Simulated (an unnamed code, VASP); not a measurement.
**Al2W2O: VASP beside the unnamed code**

```xyz
5
Lattice="4.5549 0.0000 0.0000 0.0000 4.5549 0.0000 0.0000 0.0000 4.7609" Properties=species:S:1:pos:R:3 pbc="T T T"
Al    2.2775    2.2775    0.0000
Al    2.2775    2.2775    2.3804
W     0.0000    2.2775    0.0000
W     2.2775    0.0000    0.0000
O     0.0000    0.0000    0.0000
```

Alike in both runs: functional PBE; k mesh 8 × 8 × 8; occupations gaussian, width 0.1 eV; no spin polarisation.

The unnamed code relaxed the structure, and its values are those at the end. VASP's run is a single point on that final structure, the one shown.

```csv
,VASP,unnamed code
version,VASP 6.6.1,unnamed code
potentials or method,"VASP PAW PBE potentials, release 64 (Al, W_sv, O)","scalar-relativistic, plane waves, PAW"
plane-wave cutoff (eV),520,420
valence electrons in the cell,40,40
```

The unnamed code gave:

- gap on the k mesh at the Fermi level (eV): none
- pressure (GPa): 0.0

**Question.** Estimate VASP's values.

**Answer.** gap on the k mesh at the Fermi level (eV): none; pressure (GPa): 0.1.

A gap of «none» marks a metal or a gap that the smearing closes.

Neither program's run includes spin-orbit coupling.

Run times:

|  | VASP | unnamed code |
| --- | --- | --- |
| wall time | not given | 26 s |
| run on | 1 core | 1 thread |
| processor | AMD EPYC 7R13 | Intel Xeon Platinum 8581C (Emerald Rapids) |
| launch command | `mpirun -np 1 vasp_std > vasp.out` | `dft run input.yaml --threads 1 --pin off --max-ram 2560MiB --backend cpu --events-out ev --progress --plain --runs-dir out` |

Each time is that of a single run on a shared host, so it is rough. The unnamed code's time covers its whole relaxation, of 4 steps. The unnamed code was a development build. These times show the scale of the cost.
